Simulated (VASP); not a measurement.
Here is a VASP 6.6.1 calculation.

The input INCAR:

```
  ALGO = Normal
  EDIFF = 1E-6
  ENCUT = 620
  GGA = PE
  GGA_COMPAT = False
  ISIF = 2
  ISMEAR = 0
  LASPH = True
  LCHARG = False
  LREAL = Auto
  LWAVE = False
  NBANDS = 132
  NELM = 120
  NELMDL = -8
  PREC = Accurate
  SIGMA = 0.05
```

File KPOINTS:

```
k-points
0
Gamma
  2 2 1
```

The input POSCAR:

```
Mg12CO12F4
1.0
    5.6059430000      0.0000000000      0.0000000000
    2.8029710000      4.8548890000      0.0000000000
    0.0000000000      0.0000000000     16.7215410000
Mg O C F
12 12 1 4
Direct
    0.0000000000      0.0000000000      0.0598031007
    0.0000001407      0.4999998970      0.0598031007
    0.4999999108      0.0000000000      0.0598031007
    0.5000000515      0.4999998970      0.0598031007
    0.6671029633      0.6661002960      0.2116246344
    0.6674451997      0.1673057819      0.2102449170
    0.1661424344      0.6659968951      0.2111393920
    0.1662651465      0.1669364634      0.2116340832
    0.3440763143      0.3227849288      0.3623613398
    0.3333248405      0.8329197640      0.3613858914
    0.8395215019      0.3391912771      0.3643942864
    0.8231226732      0.8437519375      0.3623516517
    0.3333333459      0.8333333677      0.1282362672
    0.3333333082      0.3333332647      0.1282362672
    0.8333332567      0.8333333677      0.1282362672
    0.8333333974      0.3333332647      0.1282362672
    0.0008362007      0.5006392525      0.2781543280
   -0.0024276268     -0.0011580079      0.2811039365
    0.4990383416      0.4973763561      0.2811039365
    0.5025221421      0.0022888268      0.2782657412
    0.6773732913      0.1769846849      0.4384425455
    0.6614950165      0.6800229624      0.4237771507
    0.1803636462      0.1610743315      0.4237666253
    0.1609333621      0.6605772037      0.4239754578
    0.6896192516      0.1890593173      0.5211321134
    0.1087247375      0.6075065774      0.5022580754
    0.5639338032      0.0640560474      0.5555130356
    0.9494897788      0.0684450252      0.5487161739
    0.5697978606      0.4488782339      0.5487322012
```

Potentials or basis: VASP PAW PBE potentials, release 64 (Mg_sv, O, C, F).

Command:

```bash
$ cat potpaw_PBE.64/Mg_sv/POTCAR potpaw_PBE.64/O/POTCAR potpaw_PBE.64/C/POTCAR potpaw_PBE.64/F/POTCAR > POTCAR
$ mpirun -np 1 vasp_std > vasp.out
```

(1) Predict the largest force.

(2) What does it give for the band gap on the k mesh?

## Answers

(1) 0.798 eV/Å.

(2) zero (bands 112 and 113 overlap by 0.21 eV).

Caveat: the k points lie up to 0.65 Å⁻¹ apart; there is no dipole correction, which matters where the two faces differ.

The PBE single point behind this (29 atoms in its input) took 31 min on one MPI rank of AMD EPYC 7R13 (Zen 3). The host was shared, so the time is rough.
